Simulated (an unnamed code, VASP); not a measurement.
Hg: VASP beside the unnamed code

The input INCAR:

```
PREC = Accurate
ENCUT = 500
EDIFF = 1E-6
ISMEAR = -1
SIGMA = 0.1
LREAL = False
LASPH = True
NELM = 120
ALGO = Normal
ISIF = 2
LWAVE = False
LCHARG = True
GGA = CA
LELF = True
LVHAR = True
NBANDS = 16
GGA_COMPAT = False
```

The input KPOINTS:

```
regular mesh
0
Gamma
  4 4 4
```

POSCAR

```
Hg
1.0
    1.7463233735      1.0082402698      2.1478810803
   -1.7463233735      1.0082402698      2.1478810803
    0.0000000000     -2.0164805396      2.1478810803
Hg
1
Direct
    0.0000000000      1.0000000000      0.0000000000
```

Input for the unnamed code:

```yaml
crystal:
  lattice:
    - [1.7463233735, 1.0082402698, 2.1478810803]
    - [-1.7463233735, 1.0082402698, 2.1478810803]
    - [0.0, -2.0164805396, 2.1478810803]
  atoms:
    - { symbol: Hg, position: [0.0, 1.0, 0.0] }
hamiltonian:
  xc: lda
  pseudopotentials:
    kind: paw
    paw:
      Hg: "pseudopotentials/Hg.paw"
basis:
  ecutwfc: 420
  fft_grid_basis: typed
kpoints:
  mp_grid: { grid: [4, 4, 4], shift: [0, 0, 0] }
magnetization:
  spin_polarized: false
scf:
  occupations: { method: fermi_dirac, width: 0.1 }
  lower_state_search: "off"
output:
  stress: true
```

Alike in both runs: task single point; functional LDA; k mesh 4 × 4 × 4; occupations fermi-dirac, width 0.1 eV; no spin polarisation.

|  | VASP | unnamed code |
| --- | --- | --- |
| version | VASP 6.6.1 | unnamed code |
| potentials or method | VASP PAW LDA potentials, release 64 (Hg_sv_GW), cutoff 500 eV | plane waves (420 eV) with PAW, scalar-relativistic |
| valence electrons in the cell | 20 | 20 |

VASP gave:

| Item | Value |
| --- | --- |
| pressure (GPa) | 0.6 |
| traceless stress, the component that is largest in VASP (GPa) | 8.94 |

**Question.** Which values does the unnamed code return?

**Answer.** Pressure (GPa): 1.8; traceless stress, the component that is largest in VASP (GPa): 8.63.

LDA's correlation is that of Perdew and Zunger in VASP and of Perdew and Wang (1992) in the unnamed code.

The k mesh is coarse, so the values compare programs but aren't converged. Neither program's run includes spin-orbit coupling.

Time and hardware:

- unnamed code: 0.3 s of wall time on 2 threads of an Arm Neoverse V2, started by `dft run input.yaml --threads 2 --pin off --max-ram 5120MiB --backend cpu --events-out ev --progress --plain --runs-dir out`.

Each run was timed once on a host shared with other jobs, which can slow it. A run may also have computed things that aren't shown. The unnamed code was a development build.
